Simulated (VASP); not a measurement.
Input of a VASP 6.6.1 run:

INCAR

```
  PREC = Accurate
  ENCUT = 600
  EDIFF = 1E-6
  ISMEAR = 0
  SIGMA = 0.15
  LREAL = F
  LASPH = T
  NELM = 200
  ALGO = Normal
  ISIF = 2
  LWAVE = F
  LCHARG = T
  GGA = PE
  LELF = T
  LVHAR = T
  NBANDS = 31
  GGA_COMPAT = F
  LMAXMIX = 6
```

Contents of KPOINTS:

```
Automatic mesh
0
Gamma
  3 3 3
```

File POSCAR:

```
Tm2GeF2
1.0
    4.8658967536      0.0000000000      0.0000000000
    0.0000000000      4.8658967536      0.0000000000
    0.0000000000      0.0000000000      4.2454128770
Tm Ge F
2 1 2
Direct
    0.0000000000      0.5000000000      0.5000000000
    0.5000000000      0.0000000000      0.5000000000
    0.5000000000      0.5000000000      0.0000000000
    0.0000000000      0.0000000000      0.0000000000
    0.5000000000      0.5000000000      0.5000000000
```

Potentials or basis: VASP PAW PBE potentials, release 64 (Tm_3, Ge_d, F), 4f in core.

The run is started by

```bash
$ cat potpaw_PBE.64/Tm_3/POTCAR potpaw_PBE.64/Ge_d/POTCAR potpaw_PBE.64/F/POTCAR > POTCAR
$ mpirun -np 1 vasp_std > vasp.out
```

Task: Predict the band gap on the k mesh.

Result: Zero (bands 23 and 24 overlap by 1.05 eV).

Task: Predict the pressure.

Result: 0.4 GPa.

Stress tensor (GPa, compression positive):
```
0.29 0.00 0.00
0.00 0.29 0.00
0.00 0.00 0.62
```

Caveat: the k points lie up to 0.49 Å⁻¹ apart, too coarse for converged energies and pressures of a metal; spin-orbit coupling is left out, which moves the levels of the heavy elements; the 4f electrons are frozen in the core, so they carry no moment and show no levels; the run has no spin polarisation. With open d or f shells a metallic result of PBE can be an artefact of self-interaction; +U or a hybrid may open a gap.

The PBE single point behind this (5 atoms in its input) took 20 s of wall time on one MPI rank of Intel Xeon 6975P-C (Granite Rapids). The host was shared with other jobs, which can slow a run.
